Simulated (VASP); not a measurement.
Write the native input for VASP 6.6.1 that does the following.

```
Task                   : single point
Functional             : r2SCAN
Potentials or basis    : VASP PAW PBE potentials, release 64 (Sr_sv, O)
Cutoff                 : 520 eV
k mesh                 : 6 × 6 × 3
Occupations            : gaussian, width 0.02 eV
Spin                   : no spin polarisation
Dipole correction      : no
Further INCAR settings : ALGO = Normal; EDIFF = 1e-06; NBANDS = 42
```

Crystal: SrO.

```
CELL_PARAMETERS angstrom
3.59599 0.00000 0.00000
-1.79800 3.11422 0.00000
0.00000 0.00000 12.19322
ATOMIC_POSITIONS crystal
Sr 0.00000 0.00000 0.00000
Sr 0.33333 0.66667 0.25000
Sr 0.00000 0.00000 0.50000
Sr 0.66667 0.33333 0.75000
O 0.66667 0.33333 0.12311
O 0.66667 0.33333 0.37689
O 0.33333 0.66667 0.62311
O 0.33333 0.66667 0.87689
```

The input as run:

POSCAR

```
SrO
1.0
    3.5959923405      0.0000000000      0.0000000000
   -1.7979961702      3.1142207187      0.0000000000
    0.0000000000      0.0000000000     12.1932192978
Sr O
4 4
Direct
    0.0000000000      0.0000000000      0.0000000000
    0.3333333333      0.6666666667      0.2500000000
    0.0000000000      0.0000000000      0.5000000000
    0.6666666667      0.3333333333      0.7500000000
    0.6666666667      0.3333333333      0.1231119001
    0.6666666667      0.3333333333      0.3768880999
    0.3333333333      0.6666666667      0.6231119001
    0.3333333333      0.6666666667      0.8768880999
```

INCAR.step1

```
ALGO = Normal
EDIFF = 1E-4
ENCUT = 520
GGA = PE
ISMEAR = 0
LASPH = True
LCHARG = False
LREAL = False
LWAVE = True
NBANDS = 42
NELM = 80
PREC = Accurate
SIGMA = 0.02
```

INCAR.step2

```
ALGO = Normal
EDIFF = 1E-6
ENCUT = 520
ISIF = 2
ISMEAR = 0
ISTART = 1
LASPH = True
LCHARG = False
LMIXTAU = True
LREAL = False
LWAVE = False
METAGGA = R2SCAN
NBANDS = 42
NELM = 80
PREC = Accurate
SIGMA = 0.02
```

KPOINTS

```
k-points
0
Gamma
  6 6 3
```

Potentials or basis: VASP PAW PBE potentials, release 64 (Sr_sv, O).

Launch:

```bash
$ cat potpaw_PBE.64/Sr_sv/POTCAR potpaw_PBE.64/O/POTCAR > POTCAR
$ cp INCAR.step1 INCAR
$ mpirun -np 1 vasp_std > vasp.out
$ cp INCAR.step2 INCAR
$ mpirun -np 1 vasp_std > vasp.out
```

Results of the run:

```json
{
 "Pressure": "0.5 GPa",
 "Largest force": "0.004 eV/Å",
 "Band gap on the k mesh": "3.63 eV (least direct gap 3.78 eV)"
}
```

Caveat: the PAW data sets were made with another functional, which shifts forces and pressure a little.

It took 7.5 min on 1 thread of Intel(R) Xeon(R) 6975P-C (Granite Rapids), on a shared host, peak memory 0.31 GiB.
